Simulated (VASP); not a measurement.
Crystal: CdS.

```
Cd S
1.0
     4.15000    0.00000    0.00000
    -2.07500    3.59401    0.00000
     0.00000    0.00000    6.73700
Cd S
2 2
Cartesian
  0.0000 2.3960 0.0000
  2.0750 1.1980 3.3685
  0.0000 2.3960 2.5264
  2.0750 1.1980 5.8949
```

```yaml
Program: VASP 6.6.1
Task: relaxation of cell and atoms
Functional: LDA
Potentials_or_basis: VASP PAW LDA potentials, release 64 (Cd, S)
Cutoff: 600 eV
k_mesh: 8 × 8 × 6
Occupations: fermi-dirac, width 0.05 eV
Spin: no spin polarisation
```

At the start: pressure -2.7 GPa; volume 25.12 Å³/atom.

Problem. How do energy, volume and symmetry change on relaxing?

Solution. Over 13 steps the energy falls by 9.8 meV/atom and the volume is 24.04 Å³/atom (-4.3 %); space group P6_3mc (No. 186, to 0.1 Å) before and after.

Step by step:
```
step  energy change (eV)  largest force (eV/Å)  pressure (GPa)  volume (Å³)
   1              0.0000                0.0636           -2.69       100.48
   2             -0.0332                0.0044            1.22        94.48
   3             -0.0393                0.0184            0.02        96.09
   4             -0.0393                0.0193           -0.05        96.18
   5             -0.0394                0.0009           -0.05        96.20
   6             -0.0394                0.0025           -0.06        96.20
   7             -0.0394                0.0042           -0.05        96.20
   8             -0.0394                0.0026           -0.05        96.20
   9             -0.0394                0.0021           -0.05        96.20
  10             -0.0394                0.0020           -0.05        96.20
  11             -0.0394                0.0014            0.01        96.10
  12             -0.0394                0.0016            0.02        96.12
  13             -0.0394                0.0018            0.00        96.14
```

Final structure:
```cif
data_structure
_symmetry_space_group_name_H-M 'P 1'
_symmetry_Int_Tables_number 1
_cell_length_a 4.0834
_cell_length_b 4.0834
_cell_length_c 6.6579
_cell_angle_alpha 90.000
_cell_angle_beta 90.000
_cell_angle_gamma 120.000
_cell_volume 96.14
loop_
_atom_site_label
_atom_site_type_symbol
_atom_site_fract_x
_atom_site_fract_y
_atom_site_fract_z
_atom_site_occupancy
Cd1 Cd 0.33333 0.66667 0.99956 1
Cd2 Cd 0.66667 0.33333 0.49956 1
S1 S 0.33333 0.66667 0.37544 1
S2 S 0.66667 0.33333 0.87544 1
```

Timing: the LDA cell relaxation behind this (4 atoms in its input) took 9.6 min on one MPI rank of Intel Xeon 6975P-C (Granite Rapids). The command was `mpirun -np 1 vasp_std > vasp.out`. The host was shared with other jobs.
